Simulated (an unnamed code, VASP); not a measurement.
## One calculation of Bi, two programs

INCAR

```
SYSTEM = Bi
PREC = Accurate
ENCUT = 520
EDIFF = 1E-8
ISMEAR = -1
SIGMA = 0.03
LREAL = .FALSE.
LASPH = .TRUE.
NELM = 100
ALGO = Normal
ISIF = 2
LWAVE = .FALSE.
LCHARG = .FALSE.
GGA = PE
LEFG = .TRUE.
NBANDS = 22
```

KPOINTS

```
Automatic mesh
0
G
  9 9 3
  0 0 0
```

Contents of POSCAR:

```
Bi
1.0
    4.5987308376      0.0000000000      0.0000000000
   -2.2993654188      3.9826177306      0.0000000000
    0.0000000000      0.0000000000     11.9846625878
Bi
2
Direct
    0.3333333333      0.6666666667      0.2500000000
    0.6666666667      0.3333333333      0.7500000000
```

Input for the unnamed code:

```yaml
crystal:
  lattice:
    - [4.5987308376, 0.0, 0.0]
    - [-2.2993654188, 3.9826177306, 0.0]
    - [0.0, 0.0, 11.9846625878]
  atoms:
    - { symbol: Bi, position: [0.3333333333, 0.6666666667, 0.25] }
    - { symbol: Bi, position: [0.6666666667, 0.3333333333, 0.75] }
kpoints:
  mp_grid: { grid: [9, 9, 3] }
scf:
  occupations: { method: fermi_dirac, width: 0.03 }
hamiltonian:
  xc: pbe
  pseudopotentials: { kind: all_electron, datasets: crystal }
output:
  forces: true
  stress: true
  eigenvalues: true
  efg: { contact_densities: true }
```

Change from the starting cell: volume scaled by 1.04, crystal datasets.

Alike in both runs: task electric field gradients; functional PBE; k mesh 9 × 9 × 3; occupations fermi-dirac, width 0.03 eV; no spin polarisation.

```csv
,VASP,unnamed code
version,VASP 6.6.1,unnamed code
potentials or method,"VASP PAW PBE potentials, release 64 (Bi_d), cutoff 520 eV","all-electron PAW with datasets made for the crystal, scalar-relativistic"
```

|  | VASP | unnamed code | unnamed code less VASP |
| --- | --- | --- | --- |
| pressure (GPa) | -3.1 | -3.1 | +0.02 |
| traceless stress, the component that is largest in VASP (GPa) | 2.78 | 2.78 | 0.000 |
| size of Vzz on the site where it differs most (V/Å²) | 141.3 | 134.7 | -6.54 |

The unnamed code ran all-electron here, and VASP with PAW potentials.

Neither program's run includes spin-orbit coupling.

Time and hardware:

|  | unnamed code | VASP |
| --- | --- | --- |
| wall time | 5.8 s | not given |
| run on | 1 thread | 1 core |
| processor | Intel Xeon Platinum 8488C (Sapphire Rapids) | Intel Xeon Platinum 8259CL (Skylake/Cascade Lake) |
| launch command | `dft run input.yaml --threads 1 --pin off --max-ram 3072MiB --backend cpu --events-out ev --progress --plain --runs-dir out` | `mpirun -np 1 vasp_std > vasp.out` |

Each time is that of a single run on a shared host, so it is rough. A time includes anything else that the run computed. The unnamed code was a development build.
